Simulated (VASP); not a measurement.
Here is a VASP 6.6.1 calculation.

Contents of INCAR:

```
  PREC = Accurate
  ENCUT = 500
  EDIFF = 1E-6
  ISMEAR = 0
  SIGMA = 0.02
  LREAL = False
  LASPH = True
  NELM = 120
  ALGO = Normal
  ISIF = 2
  LWAVE = False
  LCHARG = True
  GGA = PS
  LELF = True
  LVHAR = True
  NBANDS = 11
  GGA_COMPAT = False
```

File KPOINTS:

```
Automatic mesh
0
Gamma
  9 9 9
```

POSCAR

```
BP
1.0
   -0.0180992700      2.2646366836      2.2646366836
    2.2646366836     -0.0180992700      2.2646366836
    2.2646366836      2.2646366836     -0.0180992700
B P
1 1
Direct
   -0.0003498356     -0.0003498356     -0.0003498356
    0.2503498356      0.2503498356      0.2503498356
```

Potentials or basis: VASP PAW PBE potentials, release 64 (B, P).

Launch:

```bash
$ cat potpaw_PBE.64/B/POTCAR potpaw_PBE.64/P/POTCAR > POTCAR
$ mpirun -np 1 vasp_std > vasp.out
```

What does it give for the pressure?

-2.8 GPa.

Estimate the band gap on the k mesh.

1.08 eV, indirect (least direct gap 3.22 eV).

Stress tensor (GPa, compression positive):
```
-2.81  1.45  1.45
 1.45 -2.81  1.45
 1.45  1.45 -2.81
```

Caveat: the cell differs from its parent crystal (strained cell); the PAW data sets were made with another functional, which shifts forces and pressure a little. A k mesh can miss the band edges.

Cost: the PBEsol single point behind this (2 atoms in its input) took 11 s of wall time on one MPI rank of Intel Xeon Platinum 8375C (Ice Lake). The host was shared with other jobs, which can slow a run.
